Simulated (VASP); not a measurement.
# ZnC2 (I4/mmm) in VASP: further runs, part 3 of 3

VASP 6.6.1. Earlier steps stand in the parts before.

## 5. Vibrations by perturbation theory, LDA

INCAR reads:

```
SYSTEM = ZnC2
PREC = Accurate ; ENCUT = 520
EDIFF = 1E-8 ; ISMEAR = 0
SIGMA = 0.01 ; LREAL = .False.
LASPH = .True. ; NELM = 100
ALGO = Normal ; ISIF = 2
LWAVE = .False. ; LCHARG = .True.
IBRION = 8 ; NSW = 1
LEPSILON = .True.
```

KPOINTS reads:

```
regular mesh
0
Gamma
  8 8 8
  0 0 0
```

POSCAR reads:

```
ZnC2
1.0
   -1.9580568463      1.9580568463      2.4955690699
    1.9580568463     -1.9580568463      2.4955690699
    1.9580568463      1.9580568463     -2.4955690699
Zn C
1 2
Direct
    0.0000000000      0.0000000000      0.0000000000
    0.6238861176      0.6238861176      0.0000000000
    0.3761138824      0.3761138824      0.0000000000
```

Potentials or basis: VASP PAW LDA potentials, release 64 (Zn, C).

Started as:

```bash
$ cat potpaw_LDA.64/Zn/POTCAR potpaw_LDA.64/C/POTCAR > POTCAR
$ mpirun -np 1 vasp_std > vasp.out
```

OUTCAR:

```text
SYSTEM = ZnC2
   PREC = Accurate
   ENCUT = 520
   EDIFF = 1E-8
   ISMEAR = 0
   LREAL = .False.
   LASPH = .True.
   NELM = 100
   ISIF = 2
   IBRION = 8
   NSW = 1
   LEPSILON = .True.

 ion  position               nearest neighbor table
   1  0.000  0.000  0.000-   2 1.88   3 1.88
   2  0.624  0.624  0.000-   3 1.24   1 1.88
   3  0.376  0.376  0.000-   2 1.24   1 1.88

  LATTYP: Found a body centered tetragonal cell.
 ALAT       =     3.9161136926
 C/A-ratio  =     1.2745130840

  Lattice vectors:

 A1 = (  -1.9580568463,   1.9580568463,   2.4955690699)
 A2 = (   1.9580568463,  -1.9580568463,   2.4955690699)
 A3 = (   1.9580568463,   1.9580568463,  -2.4955690699)

Analysis of symmetry for initial positions (statically):
=====================================================================
 Subroutine PRICEL returns:
 Original cell was already a primitive cell.

 Routine SETGRP: Setting up the symmetry group for a
 body centered tetragonal supercell.

 Subroutine GETGRP returns: Found 16 space group operations
 (whereof 16 operations were pure point group operations)
 out of a pool of 16 trial point group operations.

The static configuration has the point symmetry D_4h.

Analysis of symmetry for dynamics (positions and initial velocities):
=====================================================================
 Subroutine PRICEL returns:
 Original cell was already a primitive cell.
[... 692 lines left out ...]
 ion    1
    1     2.43478     0.00000     0.00000
    2     0.00000     2.43478     0.00000
    3     0.00000    -0.00000     1.64398
 ion    2
    1    -1.21739    -0.00000     0.00000
    2    -0.00000    -1.21739     0.00000
    3     0.00000     0.00000    -0.82199
 ion    3
    1    -1.21739     0.00000     0.00000
    2     0.00000    -1.21739     0.00000
    3     0.00000    -0.00000    -0.82199

 INTERNAL STRAIN TENSOR FOR ION    3 for displacements in x,y,z  (eV/Angst):
          X           Y           Z          XY          YZ          ZX
  --------------------------------------------------------------------------------
  x     0.00000     0.00000     0.00000     0.00000     0.00000    -1.42770
  y     0.00000     0.00000     0.00000     0.00000    -1.89265     0.00000
  z    -0.21830    -0.21830    74.96931     0.00000     0.00000     0.00000

 SECOND DERIVATIVES (NOT SYMMETRIZED)
 ------------------------------------
               1X          1Y          1Z          2X          2Y          2Z          3X          3Y          3Z
  1X     1.471390    0.000000    0.000000   -0.735695    0.000000    0.000000   -0.735695    0.000000    0.000000
  1Y     0.000000    1.471390    0.000000    0.000000   -0.735695    0.000000    0.000000   -0.735695    0.000000
  1Z     0.000000    0.000000  -29.493824    0.000000    0.000000   14.746912    0.000000    0.000000   14.746912
  2X    -0.822562    0.000000    0.000000   -2.597729    0.000000    0.000000    3.420291    0.000000    0.000000
  2Y     0.000000   -0.822562    0.000000    0.000000   -2.597729    0.000000    0.000000    3.420291    0.000000
  2Z     0.000000   -0.000000   14.708914    0.000000   -0.000000 -100.379739    0.000000    0.000000   85.670825
  3X    -0.822562    0.000000    0.000000    3.420291    0.000000    0.000000   -2.597729    0.000000    0.000000
  3Y     0.000000   -0.822562    0.000000    0.000000    3.420291    0.000000    0.000000   -2.597729    0.000000
  3Z     0.000000   -0.000000   14.708914    0.000000    0.000000   85.670825    0.000000   -0.000000 -100.379739

 Eigenvectors and eigenvalues of the dynamical matrix
 ----------------------------------------------------

   1 f  =   61.528544 THz   386.595243 2PiTHz 2052.371309 cm-1   254.461497 meV
             X         Y         Z           dx          dy          dz
      0.000000  0.000000  0.000000    -0.000000   -0.000000    0.000000
      0.000000  0.000000  3.113902     0.000000    0.000000   -0.707107
      0.000000  0.000000  1.877236    -0.000000   -0.000000    0.707107
[... 43 lines left out ...]
   9 f/i=    4.716975 THz    29.637627 2PiTHz  157.341346 cm-1    19.507832 meV
             X         Y         Z           dx          dy          dz
      0.000000  0.000000  0.000000    -0.017833    0.497278    0.000000
      0.000000  0.000000  3.113902     0.021981   -0.612956    0.000000
      0.000000  0.000000  1.877236     0.021981   -0.612956    0.000000

--------------------------------------------------------------------------------------------------------

 MACROSCOPIC STATIC DIELECTRIC TENSOR IONIC CONTRIBUTION
 ------------------------------------------------------
          18.301618     0.000000     0.000000
           0.000000    18.301618     0.000000
           0.000000     0.000000     0.433630
 ------------------------------------------------------

 ELASTIC MODULI CONTR FROM IONIC RELAXATION (kBar)
 Direction    XX          YY          ZZ          XY          YZ          ZX
 --------------------------------------------------------------------------------
 XX          -0.0214     -0.0214      7.3650      0.0000     -0.0000     -0.0000
 YY          -0.0214     -0.0214      7.3650      0.0000     -0.0000     -0.0000
 ZZ           7.3650      7.3650  -2529.2772      0.0000      0.0000      0.0000
 XY           0.0000      0.0000      0.0000      0.0000      0.0000      0.0000
 YZ          -0.0000     -0.0000      0.0000      0.0000    -49.8366     -0.0000
 ZX          -0.0000     -0.0000      0.0000      0.0000     -0.0000    -28.3582
 --------------------------------------------------------------------------------

 PIEZOELECTRIC TENSOR IONIC CONTR  for field in x, y, z        (C/m^2)
          XX          YY          ZZ          XY          YZ          ZX
  --------------------------------------------------------------------------------
  x    -0.00000    -0.00000     0.00000     0.00000     0.00000     0.00000
  y    -0.00000    -0.00000     0.00000     0.00000    -0.00000    -0.00000
  z     0.00000     0.00000    -0.00000     0.00000     0.00000    -0.00000
```

OSZICAR:

```text
N       E                     dE             d eps       ncg     rms          rms(c)
DAV:   1     0.100187769009E+03    0.10019E+03   -0.10671E+04  1652   0.176E+03
DAV:   2    -0.140777641831E+02   -0.11427E+03   -0.10980E+03  1892   0.312E+02
DAV:   3    -0.223495717101E+02   -0.82718E+01   -0.82276E+01  2000   0.875E+01
DAV:   4    -0.224769676791E+02   -0.12740E+00   -0.12729E+00  1946   0.119E+01
[... 209 lines left out ...]
RMM:   9    -0.137034322545E+00    0.80897E-06   -0.59132E-08  2805   0.144E-03    0.155E-04
RMM:  10    -0.137034697054E+00   -0.37451E-06   -0.11897E-08  2986   0.406E-04    0.370E-05
RMM:  11    -0.137034759355E+00   -0.62301E-07   -0.16118E-09  3025   0.119E-04    0.128E-05
RMM:  12    -0.137034777016E+00   -0.17661E-07   -0.27242E-08  2778   0.461E-05    0.364E-06
RMM:  13    -0.137034771046E+00    0.59698E-08   -0.34697E-09  2927   0.258E-05    0.463E-07
 Linear response finished
```

stdout:

```text
POSCAR found type information on POSCAR ZnC
 POSCAR found :  2 types and       3 ions
 scaLAPACK will be used
 LDA part: xc-table for (Slater(with rela. corr.)+CA(PZ))
 , standard interpolation
 POSCAR, INCAR and KPOINTS ok, starting setup
 FFT: planning ... GRIDC
 FFT: planning ... GRID_SOFT
 FFT: planning ... GRID
[... 33 lines left out ...]
 first order change of Fermi-energy   0.99909E-04
 force on displaced ion       1 direction 3 :   0.000   0.000 -29.494
 Born effective charge ion    1 direction 3 :   0.000   0.000   1.644
 Linear response progress:
 first order change of Fermi-energy   0.91004E-04
 force on displaced ion       2 direction 1 :  -2.598   0.000  -0.002
 Born effective charge ion    2 direction 1 :  -1.218   0.000   0.000
 Linear response progress:
 first order change of Fermi-energy   0.92368E+00
 force on displaced ion       2 direction 3 :   0.000   0.000-100.380
 Born effective charge ion    2 direction 3 :   0.000   0.000  -0.820
 Born effective charges drift removed
 Linear response finished
```

Run time: 16 min. Hardware: 1 thread of Intel Xeon 8259CL, shared host; peak memory 0.32 GiB.

What came out:

```
Electronic dielectric tensor (diagonal) : 4.84, 4.84, 6.14
Born charges (mean of the diagonal)     : Zn +2.17; C -1.09 e
Highest phonon frequency at Γ           : 2052 cm⁻¹
Most unstable mode                      : 157i cm⁻¹
```

Phonon frequencies in cm⁻¹ (negative: imaginary):
| q point | frequencies |
| --- | --- |
| (0.000, 0.000, 0.000) | -157 -157 0 4 4 369 369 675 2052 |

Electronic dielectric tensor:
```
4.84 0.00 0.00
0.00 4.84 0.00
0.00 0.00 6.14
```

Born effective charge tensors (e):
atom 1, Zn
```
2.43 0.00 0.00
0.00 2.43 0.00
0.00 0.00 1.64
```
atom 2, C
```
-1.22  0.00  0.00
 0.00 -1.22  0.00
 0.00  0.00 -0.82
```
atom 3, C
```
-1.22  0.00  0.00
 0.00 -1.22  0.00
 0.00  0.00 -0.82
```

Caveat: some modes are imaginary.
